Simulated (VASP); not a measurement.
Here is a VASP 6.6.1 calculation.

File INCAR:

```
PREC = Accurate
ENCUT = 500
EDIFF = 1E-6
ISMEAR = -1
SIGMA = 0.1
LREAL = False
LASPH = True
NELM = 200
ALGO = Normal
ISIF = 2
LWAVE = False
LCHARG = False
ISPIN = 2
MAGMOM = 4.5 0
LORBIT = 11
LMAXMIX = 4
GGA = PE
NBANDS = 24
GGA_COMPAT = False
```

File KPOINTS:

```
regular mesh
0
Gamma
  9 9 9
```

The input POSCAR:

```
MnHg
1.0
    3.3150000000      0.0000000000      0.0000000000
    0.0000000000      3.3150000000      0.0000000000
    0.0000000000      0.0000000000      3.3150000000
Mn Hg
1 1
Direct
    0.5000000000      0.5000000000      0.5000000000
    0.0000000000      0.0000000000      0.0000000000
```

Potentials or basis: VASP PAW PBE potentials, release 64 (Mn_pv, Hg).

The run is started by

```bash
$ cat potpaw_PBE.64/Mn_pv/POTCAR potpaw_PBE.64/Hg/POTCAR > POTCAR
$ mpirun -np 1 vasp_std > vasp.out
```

Question: Estimate the site moments.

Answer: Mn +3.79; Hg -0.06 μB.

Question: What does it give for the net moment?

Answer: 3.86 μB per cell.

Question: Predict the pressure.

Answer: 0.5 GPa.

Cost: the PBE single point behind this (2 atoms in its input) took 53 s (wall time) on one MPI rank of Intel Xeon 8481C. The host was shared with other jobs.
